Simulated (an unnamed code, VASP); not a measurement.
**One calculation of CdTeH2, two programs**

```
Cd Te H
1.0
     4.67955    0.00000    0.00000
    -2.33977    4.05261    0.00000
     0.00000    0.00000   18.52995
Cd Te H
1 1 2
Direct
  0.33333 0.66667 0.24447
  0.66667 0.33333 0.21587
  0.92715 0.07285 0.35510
  0.07285 0.92715 0.35510
```

Alike in both runs: task single point; functional PBE; dispersion D3(BJ); k mesh 6 × 6 × 1; occupations gaussian, width 0.05 eV; no spin polarisation.

```csv
,VASP,unnamed code
version,VASP 6.6.1,unnamed code
potentials or method,"VASP PAW PBE potentials, release 64 (Cd, Te, H), cutoff 400 eV","scalar-relativistic, plane waves, PAW"
valence electrons in the cell,20,38
```

|  | VASP | unnamed code | unnamed code less VASP |
| --- | --- | --- | --- |
| gap on the k mesh at the Fermi level (eV) | 1.39 | 1.39 | +0.008 |
| least direct gap on the mesh (eV) | 1.39 | 1.39 | +0.008 |
| rms of the force components (eV/Å) | 1.783 | 1.780 | -0.0027 |

Atom by atom the forces differ by 0.004 eV/Å (rms over components). VASP's potentials hold 20 valence electrons a cell and the unnamed code's 38, so a difference there can come from the potentials and not from the codes.

Spin-orbit coupling is off throughout.

Cost of the runs:

- unnamed code: 11 s of wall time on 1 thread of an Intel Xeon Platinum 8259CL (Skylake/Cascade Lake), started by `dft run input.yaml --threads 1 --pin off --max-ram 3072MiB --backend cpu --events-out ev --progress --plain --runs-dir out`.

Each time is that of a single run on a shared host, so it is rough. A time includes anything else that the run computed. The unnamed code was a development build. These times show the scale of the cost.
